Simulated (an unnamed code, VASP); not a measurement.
## Two plane-wave programs on KBr

The input POSCAR:

```
KBr
1.0
    0.0000000000      3.2925000000      3.2925000000
    3.2925000000      0.0000000000      3.2925000000
    3.2925000000      3.2925000000      0.0000000000
K Br
1 1
Direct
   -0.0341685649     -0.0341685649      0.0341685649
    0.5000000000      0.5000000000      0.5000000000
```

INCAR.step1

```
PREC = Accurate ; ENCUT = 520
ISMEAR = 0 ; SIGMA = 0.05
LREAL = F ; LASPH = T
NELM = 80 ; NBANDS = 15
GGA = PE ; ALGO = Normal
EDIFF = 1E-4 ; LWAVE = T
LCHARG = F
```

INCAR.step2

```
PREC = Accurate ; ENCUT = 520
EDIFF = 1E-6 ; ISMEAR = 0
SIGMA = 0.05 ; LREAL = F
LASPH = T ; NELM = 80
ALGO = Normal ; ISIF = 2
LWAVE = F ; LCHARG = F
METAGGA = R2SCAN ; LMIXTAU = T
NBANDS = 15 ; ISTART = 1
```

Contents of KPOINTS:

```
Automatic mesh
0
Gamma
  6 6 6
```

Input for the unnamed code:

```yaml
crystal:
  lattice:
    - [0.0, 3.2925, 3.2925]
    - [3.2925, 0.0, 3.2925]
    - [3.2925, 3.2925, 0.0]
  atoms:
    - { symbol: K, position: [-0.0341685649, -0.0341685649, 0.0341685649] }
    - { symbol: Br, position: [0.5, 0.5, 0.5] }
basis:
  ecutwfc: 500
kpoints:
  mp_grid: { grid: [6, 6, 6] }
hamiltonian:
  xc: r2scan
scf:
  occupations: { method: gaussian, width: 0.05 }
output:
  forces: true
  stress: true
  eigenvalues: true
```

Change from the starting cell: all K atoms moved +0.225 Å, as atom 1 towards its neighbour atom 2 (Br) at 3.292 Å.

Alike in both runs: task single point; functional r2SCAN; k mesh 6 × 6 × 6; occupations gaussian, width 0.05 eV; no spin polarisation.

```csv
,VASP,unnamed code
version,VASP 6.6.1,unnamed code
potentials or method,"VASP PAW PBE potentials, release 64 (K_sv, Br)","scalar-relativistic, plane waves, PAW"
plane-wave cutoff (eV),520,500
valence electrons in the cell,16,16
```

```csv
,VASP,unnamed code,unnamed code less VASP
gap on the k mesh at the Fermi level (eV),5.11,5.11,-0.002
least direct gap on the mesh (eV),5.11,5.11,-0.002
pressure (GPa),0.5,0.5,0.00
"traceless stress, the component that is largest in VASP (GPa)",0.80,0.79,-0.012
rms of the force components (eV/Å),0.207,0.204,-0.0028
```

VASP's potentials were made for PBE, not for r2SCAN. Atom by atom the forces differ by 0.003 eV/Å (rms over components). With one functional, cell and mesh, what is left measures potentials, basis and numerics.

Time and hardware:

|  | unnamed code | VASP |
| --- | --- | --- |
| wall time | 7.1 s | not given |
| run on | 1 thread | 1 core |
| processor | Arm Neoverse V1 | Intel Xeon Platinum 8375C (Ice Lake) |
| launch command | `dft run input.yaml --threads 1 --pin off --max-ram 2560MiB --backend cpu --events-out ev --progress --plain --runs-dir out` | `mpirun -np 1 vasp_std > vasp.out` |

Each run was timed once on a shared host, so it is rough. A time includes anything else that the run computed. The unnamed code was a development build.
